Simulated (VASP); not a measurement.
Write the native input for VASP 6.6.1 that does the following.

```
Task                   : single point
Functional             : PBE
Potentials or basis    : VASP PAW PBE potentials, release 64 (Zn, O)
Cutoff                 : 600 eV
k mesh                 : 6 × 6 × 4
Occupations            : gaussian, width 0.01 eV
Spin                   : no spin polarisation
Dipole correction      : no
Further INCAR settings : ALGO = Normal; EDIFF = 1e-06; NBANDS = 26
```

The structure of ZnO lies in POSCAR:

```
ZnO
1.0
    3.2493100000      0.0000000000      0.0000000000
   -1.6246550000      2.8139850048      0.0000000000
    0.0000000000      0.0000000000      5.2057100000
Zn O
2 2
Direct
    0.3333333333      0.6666666667      0.5000000000
    0.6666666667      0.3333333333      0.0000000000
    0.6666666667      0.3333333333      0.3790100000
    0.3333333333      0.6666666667      0.8790100000
```

One way to write it, as run:

INCAR

```
  ALGO = Normal
  EDIFF = 1E-6
  ENCUT = 600
  GGA = PE
  GGA_COMPAT = False
  ISIF = 2
  ISMEAR = 0
  LASPH = True
  LCHARG = False
  LREAL = False
  LWAVE = False
  NBANDS = 26
  NELM = 120
  PREC = Accurate
  SIGMA = 0.01
```

KPOINTS

```
k-points
0
Gamma
  6 6 4
```

Potentials or basis: VASP PAW PBE potentials, release 64 (Zn, O).

The run is started by

```sh
$ cat potpaw_PBE.64/Zn/POTCAR potpaw_PBE.64/O/POTCAR > POTCAR
$ mpirun -np 1 vasp_std > vasp.out
```

Results of the run:

| Item | Value |
| --- | --- |
| Pressure | 5.8 GPa |
| Largest force | 0.074 eV/Å |
| Band gap on the k mesh | 0.79 eV |

Caveat: the cell stands under pressure; semilocal functionals underestimate gaps, and a narrow one can read as zero.

Run time: 30 s on 1 thread of Intel(R) Xeon(R) Platinum 8375C CPU @ 2.90GHz (Ice Lake), with other jobs on the host, peak memory 0.18 GiB.
